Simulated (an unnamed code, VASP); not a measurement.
**Two plane-wave programs on NbC**

Contents of INCAR:

```
ALGO     = Normal         # electronic algorithm
EDIFF    = 1E-6           # SCF threshold, eV
ENCUT    = 600            # plane-wave cutoff, eV
GGA      = PE             # functional
GGA_COMPAT= F            
ISIF     = 2              # what is computed and relaxed
ISMEAR   = 0              # smearing method
LASPH    = T              # aspherical terms in the spheres
LCHARG   = F              # write CHGCAR
LMAXMIX  = 4              # l up to which the mixer works
LNONCOLLINEAR= T              # non-collinear magnetism
LORBIT   = 11             # projections on sites
LORBMOM  = T            
LREAL    = F              # projectors in reciprocal space
LSORBIT  = T              # spin-orbit coupling
LWAVE    = F              # write WAVECAR
MAGMOM   = 0 0 0 0 0 0    # initial moments
NBANDS   = 29             # bands
NELM     = 200            # most SCF steps
PREC     = Accurate       # precision mode
SIGMA    = 0.05           # smearing width, eV
```

KPOINTS

```
k-points
0
Gamma
  14 14 14
```

File POSCAR:

```
NbC
1.0
    0.0000000000      2.2453063872      2.2453063872
    2.2453063872      0.0000000000      2.2453063872
    2.2453063872      2.2453063872      0.0000000000
Nb C
1 1
Direct
    0.0000000000      0.0000000000      0.0000000000
    0.5000000000      0.5000000000      0.5000000000
```

Input for the unnamed code:

```yaml
crystal:
  lattice:
    - [0.0, 2.2453063872, 2.2453063872]
    - [2.2453063872, 0.0, 2.2453063872]
    - [2.2453063872, 2.2453063872, 0.0]
  atoms:
    - { symbol: Nb, position: [0.0, 0.0, 0.0] }
    - { symbol: C, position: [0.5, 0.5, 0.5] }
basis:
  ecutwfc: 420
  ecutrho_ratio: 4
kpoints:
  mp_grid: { grid: [14, 14, 14] }
hamiltonian:
  xc: pbe
scf:
  occupations: { method: gaussian, width: 0.05 }
output:
  forces: true
  stress: true
  eigenvalues: true
  populations: true
magnetization:
  noncollinear: true
  spin_orbit: true
```

Alike in both runs: task single point; functional PBE; k mesh 14 × 14 × 14; occupations gaussian, width 0.05 eV; non-collinear spin, spin-orbit coupling.

```csv
,VASP,unnamed code
version,VASP 6.6.1,unnamed code
potentials or method,"VASP PAW PBE potentials, release 64 (Nb_sv, C)","plane waves, PAW"
plane-wave cutoff (eV),600,420
valence electrons in the cell,17,17
```

The unnamed code gave:

* pressure (GPa): -1.1

Question: Which values does VASP return?

Answer: Pressure (GPa): -1.7.

The functional is the same, so the differences come from potentials, cutoffs and numerics.

Cost of the runs:

- unnamed code: 4 s of wall time on 4 threads of an Arm Neoverse V1, started by `dft run input.yaml --threads 4 --pin off --max-ram 7168MiB --backend cpu --events-out ev --progress --plain --runs-dir out`.

Each run was timed once on a host shared with other jobs, which can slow it. A run may also have computed things that aren't shown. The unnamed code was a development build. These times show the scale of the cost.
